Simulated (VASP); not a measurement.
# NbIn2S3 (P6/mmm) in VASP: single point with PBE

Aim: the single point of NbIn2S3 with PBE.

Everything below comes from runs of VASP 6.6.1. Logs are shortened: lines on timing, memory, paths and dates and some standing lists are left out, and cuts for length are marked.

## (1) The cell of the first run

It takes space group P6/mmm (No. 191, hexagonal). The conventional cell has a = 6.557 Å, b = 6.557 Å, c = 3.583 Å, α = 90.00°, β = 90.00°, γ = 120.00°. Within 4.7 Å of Nb (site symmetry 6/mmm) lie 2 Nb at 3.58 Å and 12 S at 3.74 Å and 6 In at 3.79 Å. In (site symmetry -6m2) has 6 S at 2.61 Å within 3.4 Å. Within 3.4 Å of S (site symmetry mmm) lie 4 In at 2.61 Å and 4 S at 3.28 Å.

The cell was generated, and may not be a known phase.

## (2) Single point, PBE

INCAR

```
SYSTEM = NbIn2S3
ALGO     = Normal         ! electronic algorithm
EDIFF    = 1E-6           ! SCF threshold, eV
ENCUT    = 500            ! plane-wave cutoff, eV
GGA      = PE             ! functional
GGA_COMPAT= .False.      
ISIF     = 2              ! what is computed and relaxed
ISMEAR   = 0              ! smearing method
LASPH    = .True.         ! aspherical terms in the spheres
LCHARG   = .False.        ! write CHGCAR
LREAL    = .False.        ! projectors in reciprocal space
LWAVE    = .False.        ! write WAVECAR
NBANDS   = 38             ! bands
NELM     = 120            ! most SCF steps
PREC     = Accurate       ! precision mode
SIGMA    = 0.1            ! smearing width, eV
```

KPOINTS

```
k-points
0
Gamma
  3 3 6
  0 0 0
```

POSCAR

```
NbIn2S3
1.0
    6.5572851800      0.0000000000      0.0000000000
   -3.2786425900      5.6787755500      0.0000000000
    0.0000000000      0.0000000000      3.5830803900
Nb In S
1 2 3
Direct
    0.0000000000      0.0000000000      0.0000000000
    0.6666666700      0.3333333300      0.0000000000
    0.3333333300      0.6666666700      0.0000000000
    0.0000000000      0.5000000000      0.5000000000
    0.5000000000      0.0000000000      0.5000000000
    0.5000000000      0.5000000000      0.5000000000
```

Potentials or basis: VASP PAW PBE potentials, release 64 (Nb_sv, In_d, S).

Started as:

```sh
cat potpaw_PBE.64/Nb_sv/POTCAR potpaw_PBE.64/In_d/POTCAR potpaw_PBE.64/S/POTCAR > POTCAR
mpirun -np 1 vasp_std > vasp.out
```

OUTCAR:

```text
SYSTEM = NbIn2S3
   EDIFF = 1E-6
   ENCUT = 500
   GGA = PE
   ISIF = 2
   ISMEAR = 0
   LASPH = .True.
   LREAL = .False.
   NELM = 120
   PREC = Accurate

 ion  position               nearest neighbor table
   1  0.000  0.000  0.000-
   2  0.667  0.333  0.000-   4 2.61   4 2.61   5 2.61   5 2.61   6 2.61   6 2.61   3 3.79   3 3.79
                             3 3.79
   3  0.333  0.667  0.000-   4 2.61   4 2.61   5 2.61   5 2.61   6 2.61   6 2.61   2 3.79   2 3.79
                             2 3.79
   4  0.000  0.500  0.500-   2 2.61   3 2.61   2 2.61   3 2.61
   5  0.500  0.000  0.500-   2 2.61   3 2.61   2 2.61   3 2.61
   6  0.500  0.500  0.500-   2 2.61   3 2.61   2 2.61   3 2.61

  LATTYP: Found a hexagonal cell.
 ALAT       =     6.5572851800
 C/A-ratio  =     0.5464274150

  Lattice vectors:

 A1 = (   6.5572851800,   0.0000000000,   0.0000000000)
 A2 = (  -3.2786425900,   5.6787755500,   0.0000000000)
 A3 = (   0.0000000000,   0.0000000000,   3.5830803900)

Analysis of symmetry for initial positions (statically):
=====================================================================
 Subroutine PRICEL returns:
 Original cell was already a primitive cell.

 Routine SETGRP: Setting up the symmetry group for a
 hexagonal supercell.

 Subroutine GETGRP returns: Found 24 space group operations
 (whereof 24 operations were pure point group operations)
 out of a pool of 24 trial point group operations.

The static configuration has the point symmetry D_6h.

Analysis of symmetry for dynamics (positions and initial velocities):
=====================================================================
 Subroutine PRICEL returns:
 Original cell was already a primitive cell.

 Routine SETGRP: Setting up the symmetry group for a
 hexagonal supercell.

 Subroutine GETGRP returns: Found 24 space group operations
 (whereof 24 operations were pure point group operations)
 out of a pool of 24 trial point group operations.

The dynamic configuration has the point symmetry D_6h.

 Subroutine INISYM returns: Found 24 space group operations
 (whereof 24 operations are pure point group operations),
 and found     1 'primitive' translations

----------------------------------------------------------------------------------------

                                     Primitive cell

[... 85 lines left out ...]
   EDIFF  = 0.1E-05   stopping-criterion for ELM
   LREAL  =      F    real-space projection
   EDIFFG = 0.1E-04   stopping-criterion for IOM
   NSW    =      0    number of steps for IOM
   IBRION =     -1    ionic relax: 0-MD 1-quasi-New 2-CG
   NFREE  =      0    steps in history (QN), initial steepest desc. (CG)
   ISIF   =      2    stress and relaxation
   ISYM   =      2    0-nonsym 1-usesym 2-fastsym
   POTIM  = 0.5000    time-step for ionic-motion
   TEBEG  =    0.0;   TEEND  =   0.0 temperature during run
   PSTRESS=    0.0 pullay stress
   NELECT =      57.0000    total number of electrons
   NUPDOWN=      -1.0000    fix difference up-down
   EMIN   =  10.00;   EMAX   =-10.00  energy-range for DOS
   EFERMI =   0.00;   METHOD = LEGACY
   ISMEAR =     0;   SIGMA  =   0.10  broadening in eV -4-tet -1-fermi 0-gaus
   EFERMI_NEDOS =   21; number of points for ismear=-14 and -15
   IALGO  =     38    algorithm
   IMIX   =      4    mixing-type and parameters
     AMIX     =   0.40;   BMIX     =  1.00
     AMIX_MAG =   1.60;   BMIX_MAG =  1.00
  volume/ion in A,a.u.               =      22.24       150.07
  Fermi-wavevector in a.u.,A,eV,Ry     =   1.232976  2.329987 20.683987  1.520230
  Thomas-Fermi vector in A             =   2.367725
   LORBIT       =      0    0 simple, 1 ext, 2 COOP (PROOUT), +10 PAW based schemes
   GGA     = PE    functional components
   LHFCALC =     F    Hartree Fock is set to
   AEXX    =    0.0000 exact exchange contribution
   IVDW    =     0    specifies the selected vdW correction
   LEPSILON=     F    determine dielectric tensor
   LRPA    =     F    only Hartree local field effects (RPA)
 non-spin polarized calculation
 Gauss-broadening in eV      SIGMA  =   0.10
  energy-cutoff  :      500.00
  volume of cell :      133.42
 maximum number of plane-waves:      3439
 NGX is ok and might be reduce to    48

 number of electron      56.9999995 magnetization

 Free energy of the ion-electron system (eV)
  ---------------------------------------------------
  ext. energy  EPLUGINS =         0.00000000
  ---------------------------------------------------
  free energy    TOTEN  =       -23.42226470 eV

  energy without entropy =      -23.36107849  energy(sigma->0) =      -23.39167160

 E-fermi :   6.9649     XC(G=0): -10.1936

 val. band max:        6.9557484380   @ k =   0.3333  -0.0000   0.1667
 cond. band min:       6.9700300738   @ k =   0.3333   0.3333   0.3333
 fundamental gap:      0.0142816358
 Fermi energy:         6.9649200838

 k-point     1 :       0.0000    0.0000    0.0000
  band No.  band energies     occupation
      1     -48.9819      2.00000
      2     -25.0315      2.00000
      3     -25.0315      2.00000
      4     -24.8855      2.00000
      5      -8.1996      2.00000
      6      -7.9702      2.00000
[... 481 lines left out ...]
     37      11.2551      0.00000
     38      11.2551      0.00000

------------------------ aborting loop because EDIFF is reached ----------------------------------------

  FORCE on cell =-STRESS in cart. coord.  units (eV):
  Direction    XX          YY          ZZ          XY          YZ          ZX
  --------------------------------------------------------------------------------------
  -------------------------------------------------------------------------------------
  Total        4.2777213      4.2777213     -1.7965272      0.0000000     -0.0000000      0.0000000
  in kB       51.3674190     51.3674191    -21.5729255      0.0000000     -0.0000000      0.0000000
  external PRESSURE =      27.0539709 kB  Pullay stress =       0.0000000 kB

 VOLUME and BASIS-vectors are now :
 -----------------------------------------------------------------------------
  energy-cutoff  :      500.00
  volume of cell :      133.42
      direct lattice vectors                 reciprocal lattice vectors
     6.557285180  0.000000000  0.000000000     0.152502137  0.088047150  0.000000000
    -3.278642590  5.678775550  0.000000000     0.000000000  0.176094299  0.000000000
     0.000000000  0.000000000  3.583080390     0.000000000  0.000000000  0.279089468

 POSITION                                       TOTAL-FORCE (eV/Angst)
 -----------------------------------------------------------------------------------
      0.00000      0.00000      0.00000        -0.000000      0.000000      0.000000
      3.27864      1.89293      0.00000         0.000000     -0.000000      0.000000
     -0.00000      3.78585      0.00000        -0.000000      0.000000     -0.000000
     -1.63932      2.83939      1.79154        -0.000000      0.000000      0.000000
      3.27864      0.00000      1.79154        -0.000000      0.000000      0.000000
      1.63932      2.83939      1.79154         0.000000      0.000000      0.000000
 -----------------------------------------------------------------------------------
    total drift:                               -0.000000      0.000000     -0.000000

  FREE ENERGIE OF THE ION-ELECTRON SYSTEM (eV)
  ---------------------------------------------------
  free  energy   TOTEN  =       -23.4222646957 eV

  energy  without entropy=      -23.3610784946  energy(sigma->0) =      -23.39167160
```

Wall time 59 s (1 thread of Intel Xeon 8481C, shared host); peak memory 0.26 GiB.

What came out:

```
Free energy            : -23.4223 eV
Pressure               : 2.7 GPa
Band gap on the k mesh : zero (an odd number of electrons rules out a gap without spin polarisation)
```

Caveat: the k points lie up to 0.37 Å⁻¹ apart, too coarse for converged energies and pressures of a metal; spin-orbit coupling is left out, which moves the levels of the heavy elements; an odd number of electrons without spin polarisation forces a metal; a magnetic or distorted state may lie lower.
